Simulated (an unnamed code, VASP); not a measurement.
**Pt in VASP and in the unnamed code**

Contents of POSCAR:

```
Pt
1.0
   -1.6568552911      1.6568552911      1.4083269975
    1.6568552911     -1.6568552911      1.4083269975
    1.6568552911      1.6568552911     -1.4083269975
Pt
1
Direct
    0.0000000000      0.0000000000      0.0000000000
```

File INCAR.step1:

```
SYSTEM = Pt
PREC = Accurate
ENCUT = 520
ISMEAR = 0
SIGMA = 0.15
LREAL = .FALSE.
LASPH = .TRUE.
NELM = 100
NBANDS = 11
GGA = PE
ALGO = Normal
EDIFF = 1E-4
LWAVE = .TRUE.
LCHARG = .FALSE.
```

Contents of INCAR.step2:

```
SYSTEM = Pt
PREC = Accurate
ENCUT = 520
EDIFF = 1E-7
ISMEAR = 0
SIGMA = 0.15
LREAL = .FALSE.
LASPH = .TRUE.
NELM = 100
ALGO = Normal
ISIF = 2
LWAVE = .FALSE.
LCHARG = .FALSE.
METAGGA = R2SCAN
LMIXTAU = .TRUE.
NBANDS = 11
ISTART = 1
```

KPOINTS

```
regular mesh
0
G
  30 30 30
  0 0 0
```

Input for the unnamed code:

```yaml
crystal:
  lattice:
    - [-1.6568552911, 1.6568552911, 1.4083269975]
    - [1.6568552911, -1.6568552911, 1.4083269975]
    - [1.6568552911, 1.6568552911, -1.4083269975]
  atoms:
    - { symbol: Pt, position: [0.0, 0.0, 0.0] }
basis:
  ecutwfc: 500
kpoints:
  mp_grid: { grid: [30, 30, 30] }
hamiltonian:
  xc: r2scan
scf:
  occupations: { method: gaussian, width: 0.15 }
output:
  forces: true
  stress: true
  eigenvalues: true
```

Alike in both runs: task single point; functional r2SCAN; k mesh 30 × 30 × 30; occupations gaussian, width 0.15 eV; no spin polarisation.

|  | VASP | unnamed code |
| --- | --- | --- |
| version | VASP 6.6.1 | unnamed code |
| potentials or method | VASP PAW PBE potentials, release 64 (Pt) | scalar-relativistic, plane waves, PAW |
| plane-wave cutoff (eV) | 520 | 500 |
| valence electrons in the cell | 10 | 18 |

|  | VASP | unnamed code | unnamed code less VASP |
| --- | --- | --- | --- |
| gap on the k mesh at the Fermi level (eV) | none | none | - |
| pressure (GPa) | 0.0 | -0.7 | -0.64 |
| traceless stress, the component that is largest in VASP (GPa) | -6.77 | -6.85 | -0.073 |

VASP's potentials were made for PBE, not for r2SCAN. A gap of «none» marks a metal or a gap that the smearing closes. VASP's potentials hold 10 valence electrons a cell and the unnamed code's 18, so a difference there can come from the potentials and not from the codes.

Spin-orbit coupling is off throughout.

How long it took:

|  | VASP | unnamed code |
| --- | --- | --- |
| wall time | not given | 35 s |
| run on | 1 core | 1 thread |
| processor | virtual AMD Turin | Intel Xeon Platinum 8488C (Sapphire Rapids) |
| launch command | `mpirun -np 1 vasp_std > vasp.out` | `dft run input.yaml --threads 1 --pin off --max-ram 2560MiB --backend cpu --events-out ev --progress --plain --runs-dir out` |

Each run was timed once on a shared host, so it is rough. A run may also have computed things that aren't shown. The unnamed code was a development build. These times show the scale of the cost.
